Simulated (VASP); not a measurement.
# MoSe2 in VASP: a series of runs

Runs on MoSe2. Level: PBE+D3(BJ). Tasks: single point.

All numbers are computed with VASP 6.6.1; they aren't measurements. Logs are shortened: lines on timing, memory, paths and dates and some standing lists are left out, and cuts for length are marked.

### 1 The cell of the first run

The cell holds a slab with vacuum, 3 atoms: a = 3.195 Å, b = 3.195 Å, c = 32.683 Å, α = 90.00°, β = 90.00°, γ = 120.00°.

### 2 Single point, PBE+D3(BJ)

File INCAR:

```
  PREC = Accurate
  ENCUT = 400
  EDIFF = 1E-6
  ISMEAR = 0
  SIGMA = 0.02
  LREAL = F
  LASPH = T
  NELM = 120
  ALGO = Normal
  ISIF = 2
  LWAVE = F
  LCHARG = F
  LDIPOL = T
  IDIPOL = 3
  DIPOL = 0.5 0.5 0.500
  GGA = PE
  IVDW = 12
  NBANDS = 20
  GGA_COMPAT = F
  NELMDL = -8
```

File KPOINTS:

```
Automatic mesh
0
Gamma
  9 9 1
```

File POSCAR:

```
MoSe2
1.0
    3.1950000000      0.0000000000      0.0000000000
   -1.5975000000      2.7669511651      0.0000000000
    0.0000000000      0.0000000000     32.6832869434
Se Mo
2 1
Direct
    0.3333333333      0.6666666667      0.4505137511
    0.3333333333      0.6666666667      0.5494634071
    0.0000000000      0.0000000000      0.4999876807
```

Potentials or basis: VASP PAW PBE potentials, release 64 (Se, Mo_sv).

Run with:

```sh
$ cat potpaw_PBE.64/Se/POTCAR potpaw_PBE.64/Mo_sv/POTCAR > POTCAR
$ mpirun -np 1 vasp_std > vasp.out
```

OUTCAR:

```text
PREC = Accurate
   ENCUT = 400
   EDIFF = 1E-6
   ISMEAR = 0
   LREAL = F
   LASPH = T
   NELM = 120
   ISIF = 2
   GGA = PE
   IVDW = 12
   NELMDL = -8
 IVDW          = 12

 ion  position               nearest neighbor table
   1  0.333  0.667  0.451-   3 2.45   3 2.45   3 2.45
   2  0.333  0.667  0.549-   3 2.45   3 2.45   3 2.45
   3  0.000  0.000  0.500-   1 2.45   1 2.45   1 2.45   2 2.45   2 2.45   2 2.45

  LATTYP: Found a hexagonal cell.
 ALAT       =     3.1950000000
 C/A-ratio  =    10.2295107804

  Lattice vectors:

 A1 = (   3.1950000000,   0.0000000000,   0.0000000000)
 A2 = (  -1.5975000000,   2.7669511651,   0.0000000000)
 A3 = (   0.0000000000,   0.0000000000,  32.6832869434)

Analysis of symmetry for initial positions (statically):
=====================================================================
 Subroutine PRICEL returns:
 Original cell was already a primitive cell.

 Routine SETGRP: Setting up the symmetry group for a
 hexagonal supercell.

 Subroutine GETGRP returns: Found 12 space group operations
 (whereof  6 operations were pure point group operations)
 out of a pool of 24 trial point group operations.

The static configuration has the point symmetry C_3v.
 The point group associated with its full space group is D_3h.

Analysis of symmetry for dynamics (positions and initial velocities):
=====================================================================
 Subroutine PRICEL returns:
 Original cell was already a primitive cell.

 Routine SETGRP: Setting up the symmetry group for a
 hexagonal supercell.

 Subroutine GETGRP returns: Found 12 space group operations
 (whereof  6 operations were pure point group operations)
 out of a pool of 24 trial point group operations.

The dynamic configuration has the point symmetry C_3v.
 The point group associated with its full space group is D_3h.

 Subroutine INISYM returns: Found 12 space group operations
 (whereof  6 operations are pure point group operations),
 and found     1 'primitive' translations

----------------------------------------------------------------------------------------

                                     Primitive cell

  volume of cell :     288.9336

  direct lattice vectors                    reciprocal lattice vectors
     3.195000000  0.000000000  0.000000000     0.312989045  0.180704310  0.000000000
    -1.597500000  2.766951165  0.000000000     0.000000000  0.361408619  0.000000000
[... 79 lines left out ...]
   NFREE  =      0    steps in history (QN), initial steepest desc. (CG)
   ISIF   =      2    stress and relaxation
   ISYM   =      2    0-nonsym 1-usesym 2-fastsym
   POTIM  = 0.5000    time-step for ionic-motion
   TEBEG  =    0.0;   TEEND  =   0.0 temperature during run
   PSTRESS=    0.0 pullay stress
   NELECT =      26.0000    total number of electrons
   NUPDOWN=      -1.0000    fix difference up-down
   EMIN   =  10.00;   EMAX   =-10.00  energy-range for DOS
   EFERMI =   0.00;   METHOD = LEGACY
   ISMEAR =     0;   SIGMA  =   0.02  broadening in eV -4-tet -1-fermi 0-gaus
   EFERMI_NEDOS =   21; number of points for ismear=-14 and -15
   IALGO  =     38    algorithm
   IMIX   =      4    mixing-type and parameters
     AMIX     =   0.40;   BMIX     =  1.00
     AMIX_MAG =   1.60;   BMIX_MAG =  1.00
  volume/ion in A,a.u.               =      96.31       649.94
  Fermi-wavevector in a.u.,A,eV,Ry     =   0.733612  1.386326  7.322478  0.538187
  Thomas-Fermi vector in A             =   1.826363
   LORBIT       =      0    0 simple, 1 ext, 2 COOP (PROOUT), +10 PAW based schemes
   GGA     = PE    functional components
   LHFCALC =     F    Hartree Fock is set to
   AEXX    =    0.0000 exact exchange contribution
   IVDW    =    12    specifies the selected vdW correction
   LEPSILON=     F    determine dielectric tensor
   LRPA    =     F    only Hartree local field effects (RPA)
 non-spin polarized calculation
 Gauss-broadening in eV      SIGMA  =   0.02
  energy-cutoff  :      400.00
  volume of cell :      288.93
 maximum number of plane-waves:      5281
 NGX is ok and might be reduce to    24
   NGX = 11   NGY = 11   NGZ =107

 dipolmoment           0.000000      0.000000      0.000000 electrons x Angstroem

 number of electron      26.0000004 magnetization

 dipolmoment           0.000000      0.000000     -0.000416 electrons x Angstroem

 Free energy of the ion-electron system (eV)
  ---------------------------------------------------
  ext. energy  EPLUGINS =         0.00000000
  ---------------------------------------------------
  free energy    TOTEN  =       -19.68102275 eV

  energy without entropy =      -19.68102275  energy(sigma->0) =      -19.68102275

 E-fermi :  -2.7666     XC(G=0):  -2.4981

 val. band max:       -2.9634102339   @ k =   0.3333   0.3333   0.0000
 cond. band min:      -1.2335443072   @ k =   0.3333   0.3333   0.0000
 fundamental gap:      1.7298659267
 Fermi energy:        -2.7665762823

 k-point     1 :       0.0000    0.0000    0.0000
  band No.  band energies     occupation
      1     -63.6022      2.00000
      2     -37.8642      2.00000
      3     -37.5799      2.00000
      4     -37.5799      2.00000
      5     -17.6988      2.00000
      6     -16.4628      2.00000
[... 265 lines left out ...]
     19       4.1677      0.00000
     20       6.2235      0.00000

------------------------ aborting loop because EDIFF is reached ----------------------------------------

 vacuum level on the upper side and lower side of the slab       (xc-potential included)        -0.106        -0.097

 Edisp (eV)   -1.11537

 E8    (eV) :    -0.5130

  FORCE on cell =-STRESS in cart. coord.  units (eV):
  Direction    XX          YY          ZZ          XY          YZ          ZX
  --------------------------------------------------------------------------------------
  -------------------------------------------------------------------------------------
  Total       4.41749     4.41749     5.55065     0.00000    -0.00000     0.00000
  in kB      24.49558    24.49558    30.77911     0.00000    -0.00000     0.00000
  external pressure =       26.59 kB  Pullay stress =        0.00 kB

 VOLUME and BASIS-vectors are now :
 -----------------------------------------------------------------------------
  energy-cutoff  :      400.00
  volume of cell :      288.93
      direct lattice vectors                 reciprocal lattice vectors
     3.195000000  0.000000000  0.000000000     0.312989045  0.180704310  0.000000000
    -1.597500000  2.766951165  0.000000000     0.000000000  0.361408619  0.000000000
     0.000000000  0.000000000 32.683286943     0.000000000  0.000000000  0.030596678

 POSITION                                       TOTAL-FORCE (eV/Angst)
 -----------------------------------------------------------------------------------
     -0.00000      1.84463     14.72427         0.000000     -0.000000     -1.755537
     -0.00000      1.84463     17.95827         0.000000     -0.000000      1.755537
      0.00000      0.00000     16.34124        -0.000000      0.000000      0.000000
 -----------------------------------------------------------------------------------
    total drift:                                0.000000     -0.000000     -0.048918

  FREE ENERGIE OF THE ION-ELECTRON SYSTEM (eV)
  ---------------------------------------------------
  free  energy   TOTEN  =       -20.7963946165 eV

  energy  without entropy=      -20.7963946165  energy(sigma->0) =      -20.79639462

 vacuum level on the upper side and lower side of the slab         2.306         2.315
```

stdout:

```text
POSCAR found type information on POSCAR SeMo
 POSCAR found :  2 types and       3 ions
 scaLAPACK will be used
 LDA part: xc-table for (Slater+PW92), standard interpolation
 POSCAR, INCAR and KPOINTS ok, starting setup
 FFT: planning ... GRIDC
 FFT: planning ... GRID_SOFT
 FFT: planning ... GRID
 WAVECAR not read
 entering main loop
```

Wall time 2.9 min (1 thread of Intel Xeon 8259CL, shared host); peak memory 0.35 GiB.

Results:

```yaml
Free_energy: -20.7964 eV
Largest_force: 1.756 eV/Å
Band_gap_on_the_k_mesh: 1.73 eV
Dispersion_energy_per_atom: -0.372 eV
```

Forces on the atoms (eV/Å):
```
Se   0.000  0.000 -1.756
Se   0.000  0.000  1.756
Mo   0.000  0.000  0.000
```

### 3 Single point, PBE+D3(BJ)

This run uses another cell than the first one.

File INCAR:

```
SYSTEM = MoSe2
PREC = Accurate
ENCUT = 400
EDIFF = 1E-6
ISMEAR = 0
SIGMA = 0.02
LREAL = .FALSE.
LASPH = .TRUE.
NELM = 120
ALGO = Normal
ISIF = 2
LWAVE = .FALSE.
LCHARG = .FALSE.
LDIPOL = .TRUE.
IDIPOL = 3
DIPOL = 0.5 0.5 0.500
GGA = PE
IVDW = 12
NBANDS = 20
GGA_COMPAT = .FALSE.
NELMDL = -8
```

File KPOINTS:

```
regular mesh
0
G
  9 9 1
  0 0 0
```

File POSCAR:

```
MoSe2
1.0
    3.3260000000      0.0000000000      0.0000000000
   -1.6630000000      2.8804004930      0.0000000000
    0.0000000000      0.0000000000     32.6832869434
Se Mo
2 1
Direct
    0.3333333333      0.6666666667      0.4469645365
    0.3333333333      0.6666666667      0.5530126218
    0.0000000000      0.0000000000      0.4999876162
```

Potentials or basis: VASP PAW PBE potentials, release 64 (Se, Mo_sv).

Run with:

```sh
$ cat potpaw_PBE.64/Se/POTCAR potpaw_PBE.64/Mo_sv/POTCAR > POTCAR
$ mpirun -np 1 vasp_std > vasp.out
```

It took 64 s on 1 thread of Intel Xeon Platinum 8559C (Emerald Rapids), shared host; peak memory 0.36 GiB.

It converged, with:

| Quantity | Value |
| --- | --- |
| Free energy | -20.9263 eV |
| Largest force | 1.051 eV/Å |
| Band gap on the k mesh | 1.46 eV (least direct gap 1.50 eV) |
| Dispersion energy per atom | -0.334 eV |

Forces in eV/Å, atoms in the order of the input:
```
Se   0.000  0.000  1.051
Se   0.000  0.000 -1.051
Mo   0.000  0.000  0.000
```

Levels at points of the mesh, in eV from the valence-band top:
```
           k point  band 9  band 10  band 11  band 12  band 13  band 14  band 15  band 16  band 17  band 18
(0.00, 0.00, 0.00)   -1.88    -1.88    -0.98    -0.98    -0.45     2.71     2.71     2.84     2.84     4.51
```

### 4 Single point, PBE+D3(BJ)

This run uses another cell than the first one.

File INCAR:

```
SYSTEM = MoSe2
ALGO     = Normal         ! electronic algorithm
DIPOL    = 0.5 0.5 0.500
EDIFF    = 1E-6           ! SCF threshold, eV
ENCUT    = 400            ! plane-wave cutoff, eV
GGA      = PE             ! functional
GGA_COMPAT= .FALSE.      
IDIPOL   = 3            
ISIF     = 2              ! what is computed and relaxed
ISMEAR   = 0              ! smearing method
IVDW     = 12             ! dispersion correction
LASPH    = .TRUE.         ! aspherical terms in the spheres
LCHARG   = .FALSE.        ! write CHGCAR
LDIPOL   = .TRUE.       
LREAL    = .FALSE.        ! projectors in reciprocal space
LWAVE    = .FALSE.        ! write WAVECAR
NBANDS   = 20             ! bands
NELM     = 120            ! most SCF steps
NELMDL   = -8           
PREC     = Accurate       ! precision mode
SIGMA    = 0.02           ! smearing width, eV
```

File KPOINTS:

```
k-points
0
G
  9 9 1
  0 0 0
```

File POSCAR:

```
MoSe2
1.0
    3.3700000000      0.0000000000      0.0000000000
   -1.6850000000      2.9185056108      0.0000000000
    0.0000000000      0.0000000000     32.6832869434
Se Mo
2 1
Direct
    0.3333333333      0.6666666667      0.4514010548
    0.3333333333      0.6666666667      0.5485761035
    0.0000000000      0.0000000000      0.4999876968
```

Potentials or basis: VASP PAW PBE potentials, release 64 (Se, Mo_sv).

Run with:

```sh
$ cat potpaw_PBE.64/Se/POTCAR potpaw_PBE.64/Mo_sv/POTCAR > POTCAR
$ mpirun -np 1 vasp_std > vasp.out
```

OUTCAR:

```text
SYSTEM = MoSe2
   EDIFF = 1E-6
   ENCUT = 400
   GGA = PE
   ISIF = 2
   ISMEAR = 0
   IVDW = 12
   LASPH = .TRUE.
   LREAL = .FALSE.
   NELM = 120
   NELMDL = -8
   PREC = Accurate
 IVDW          = 12

 ion  position               nearest neighbor table
   1  0.333  0.667  0.451-   3 2.51   3 2.51   3 2.51
   2  0.333  0.667  0.549-   3 2.51   3 2.51   3 2.51
   3  0.000  0.000  0.500-   1 2.51   1 2.51   1 2.51   2 2.51   2 2.51   2 2.51

  LATTYP: Found a hexagonal cell.
 ALAT       =     3.3700000000
 C/A-ratio  =     9.6983047310

[... 467 lines left out ...]
  FORCE on cell =-STRESS in cart. coord.  units (eV):
  Direction    XX          YY          ZZ          XY          YZ          ZX
  --------------------------------------------------------------------------------------
  -------------------------------------------------------------------------------------
  Total      -0.97177    -0.97177     3.18212     0.00000     0.00000     0.00000
  in kB      -4.84349    -4.84349    15.86026     0.00000     0.00000     0.00000
  external pressure =        2.06 kB  Pullay stress =        0.00 kB

 VOLUME and BASIS-vectors are now :
 -----------------------------------------------------------------------------
  energy-cutoff  :      400.00
  volume of cell :      321.45
      direct lattice vectors                 reciprocal lattice vectors
     3.370000000  0.000000000  0.000000000     0.296735905  0.171320555  0.000000000
    -1.685000000  2.918505611  0.000000000     0.000000000  0.342641109  0.000000000
     0.000000000  0.000000000 32.683286943     0.000000000  0.000000000  0.030596678

 POSITION                                       TOTAL-FORCE (eV/Angst)
 -----------------------------------------------------------------------------------
     -0.00000      1.94567     14.75327         0.000000      0.000000     -1.040596
     -0.00000      1.94567     17.92927         0.000000      0.000000      1.040596
      0.00000      0.00000     16.34124        -0.000000     -0.000000     -0.000000
 -----------------------------------------------------------------------------------
    total drift:                                0.000000     -0.000000     -0.046412

  FREE ENERGIE OF THE ION-ELECTRON SYSTEM (eV)
  ---------------------------------------------------
  free  energy   TOTEN  =       -20.9036453609 eV

  energy  without entropy=      -20.9036453609  energy(sigma->0) =      -20.90364536

 vacuum level on the upper side and lower side of the slab         2.086         2.094
```

OSZICAR:

```text
N       E                     dE             d eps       ncg     rms          rms(c)
DAV:   1     0.131452079555E+03    0.13145E+03   -0.11390E+04   672   0.777E+02
DAV:   2    -0.948550702339E+01   -0.14094E+03   -0.13611E+03   704   0.180E+02
DAV:   3    -0.207995979636E+02   -0.11314E+02   -0.11267E+02   668   0.473E+01
[... 16 lines left out ...]
DAV:  20    -0.198974573606E+02   -0.66748E-04   -0.18918E-06   516   0.480E-03    0.204E-03
DAV:  21    -0.198974724535E+02   -0.15093E-04   -0.43803E-07   512   0.240E-03    0.105E-03
DAV:  22    -0.198974830927E+02   -0.10639E-04   -0.31923E-07   460   0.179E-03    0.521E-04
DAV:  23    -0.198974868898E+02   -0.37971E-05   -0.10067E-07   424   0.729E-04    0.273E-04
DAV:  24    -0.198974877961E+02   -0.90635E-06   -0.12771E-08   348   0.345E-04
   1 F= -.20903645E+02 E0= -.20903645E+02  d E =-.921468E-34
```

It took 62 s on 1 thread of Intel Xeon Platinum 8559C (Emerald Rapids), shared host; peak memory 0.36 GiB.

Results:

| Property | Result |
| --- | --- |
| Free energy | -20.9036 eV |
| Largest force | 1.041 eV/Å |
| Band gap on the k mesh | 1.03 eV (least direct gap 1.22 eV) |
| Dispersion energy per atom | -0.335 eV |

Forces on the atoms (eV/Å):
```
Se   0.000  0.000 -1.041
Se   0.000  0.000  1.041
Mo   0.000  0.000  0.000
```

Levels at points of the mesh, in eV from the valence-band top:
```
           k point  band 9  band 10  band 11  band 12  band 13  band 14  band 15  band 16  band 17  band 18
(0.00, 0.00, 0.00)   -2.63    -1.56    -1.56    -1.54     0.00     2.67     2.67     3.06     3.06     4.65
```

### 5 Single point, PBE+D3(BJ)

This run uses another cell than the first one.

File INCAR:

```
SYSTEM = MoSe2
  PREC = Accurate
  ENCUT = 400
  EDIFF = 1E-6
  ISMEAR = 0
  SIGMA = 0.02
  LREAL = .FALSE.
  LASPH = .TRUE.
  NELM = 120
  ALGO = Normal
  ISIF = 2
  LWAVE = .FALSE.
  LCHARG = .FALSE.
  LDIPOL = .TRUE.
  IDIPOL = 3
  DIPOL = 0.5 0.5 0.500
  GGA = PE
  IVDW = 12
  NBANDS = 20
  GGA_COMPAT = .FALSE.
  NELMDL = -8
```

File KPOINTS:

```
regular mesh
0
G
  9 9 1
  0 0 0
```

File POSCAR:

```
MoSe2
1.0
    3.3700000000      0.0000000000      0.0000000000
   -1.6850000000      2.9185056108      0.0000000000
    0.0000000000      0.0000000000     32.6832869434
Se Mo
2 1
Direct
    0.3333333333      0.6666666667      0.4496264475
    0.3333333333      0.6666666667      0.5503507108
    0.0000000000      0.0000000000      0.4999876645
```

Run with:

```sh
$ cat potpaw_PBE.64/Se/POTCAR potpaw_PBE.64/Mo_sv/POTCAR > POTCAR
$ mpirun -np 1 vasp_std > vasp.out
```

Wall time 72 s (1 thread of Intel Xeon Platinum 8559C (Emerald Rapids), shared host); peak memory 0.37 GiB.

The run converged. Its results:

```yaml
Free_energy: -20.9636 eV
Largest_force: 0.021 eV/Å
Band_gap_on_the_k_mesh: 1.30 eV
Dispersion_energy_per_atom: -0.331 eV
```

Forces in eV/Å, atoms in the order of the input:
```
Se   0.000  0.000 -0.021
Se   0.000  0.000  0.021
Mo   0.000  0.000  0.000
```

Levels at points of the mesh, in eV from the valence-band top:
| k point | band 10 | band 11 | band 12 | band 13 | band 14 | band 15 | band 16 | band 17 |
| --- | --- | --- | --- | --- | --- | --- | --- | --- |
| (0.00, 0.00, 0.00) | -1.59 | -1.24 | -1.24 | -0.05 | 2.74 | 2.74 | 3.02 | 3.02 |

### 6 Single point, PBE+D3(BJ)

This run uses another cell than the first one.

File INCAR:

```
SYSTEM = MoSe2
PREC     = Accurate       ! precision mode
ENCUT    = 400            ! plane-wave cutoff, eV
EDIFF    = 1E-6           ! SCF threshold, eV
ISMEAR   = 0              ! smearing method
SIGMA    = 0.02           ! smearing width, eV
LREAL    = .FALSE.        ! projectors in reciprocal space
LASPH    = .TRUE.         ! aspherical terms in the spheres
NELM     = 120            ! most SCF steps
ALGO     = Normal         ! electronic algorithm
ISIF     = 2              ! what is computed and relaxed
LWAVE    = .FALSE.        ! write WAVECAR
LCHARG   = .FALSE.        ! write CHGCAR
LDIPOL   = .TRUE.       
IDIPOL   = 3            
DIPOL    = 0.5 0.5 0.500
GGA      = PE             ! functional
IVDW     = 12             ! dispersion correction
NBANDS   = 20             ! bands
GGA_COMPAT= .FALSE.      
NELMDL   = -8
```

File KPOINTS:

```
Automatic mesh
0
G
  9 9 1
  0 0 0
```

File POSCAR:

```
MoSe2
1.0
    3.3700000000      0.0000000000      0.0000000000
   -1.6850000000      2.9185056108      0.0000000000
    0.0000000000      0.0000000000     32.6832869434
Se Mo
2 1
Direct
    0.3333333333      0.6666666667      0.4478518402
    0.3333333333      0.6666666667      0.5521253181
    0.0000000000      0.0000000000      0.4999876323
```

Potentials or basis: VASP PAW PBE potentials, release 64 (Se, Mo_sv).

Run with:

```sh
$ cat potpaw_PBE.64/Se/POTCAR potpaw_PBE.64/Mo_sv/POTCAR > POTCAR
$ mpirun -np 1 vasp_std > vasp.out
```

Wall time 64 s (1 thread of Intel Xeon Platinum 8559C (Emerald Rapids), shared host); peak memory 0.36 GiB.

It converged, with:

```
Free energy                : -20.9141 eV
Largest force              : 0.850 eV/Å
Band gap on the k mesh     : 1.37 eV
Dispersion energy per atom : -0.327 eV
```

Forces on the atoms (eV/Å):
```
Se   0.000  0.000  0.850
Se   0.000  0.000 -0.850
Mo   0.000  0.000  0.000
```

Levels at points of the mesh, in eV from the valence-band top:
| k point | band 10 | band 11 | band 12 | band 13 | band 14 | band 15 | band 16 | band 17 |
| --- | --- | --- | --- | --- | --- | --- | --- | --- |
| (0.00, 0.00, 0.00) | -1.79 | -1.10 | -1.10 | -0.26 | 2.64 | 2.64 | 2.81 | 2.81 |

### 7 Overview

| cell | gap on the mesh (eV) | largest force (eV/Å) |
| --- | --- | --- |
| a = 3.195, b = 3.195, c = 32.683 Å, angles 90.0, 90.0, 120.0°, 3 atoms, atomic positions A | 1.73 | 1.76 |
| a = 3.326, b = 3.326, c = 32.683 Å, angles 90.0, 90.0, 120.0°, 3 atoms, atomic positions B | 1.46 | 1.05 |
| a = 3.370, b = 3.370, c = 32.683 Å, angles 90.0, 90.0, 120.0°, 3 atoms, atomic positions C | 1.03 | 1.04 |
| a = 3.370, b = 3.370, c = 32.683 Å, angles 90.0, 90.0, 120.0°, 3 atoms, atomic positions D | 1.30 | 0.02 |
| a = 3.370, b = 3.370, c = 32.683 Å, angles 90.0, 90.0, 120.0°, 3 atoms, atomic positions E | 1.37 | 0.85 |

Alike in all rows: task single point; level PBE+D3(BJ); potentials or basis VASP PAW PBE potentials, release 64 (Se, Mo_sv); no spin polarisation; k mesh 9 × 9 × 1; cutoff (eV) 400; smearing gaussian 0.02 eV.

Total energies depend on the potentials used, so only differences within one code and one set of settings carry meaning.
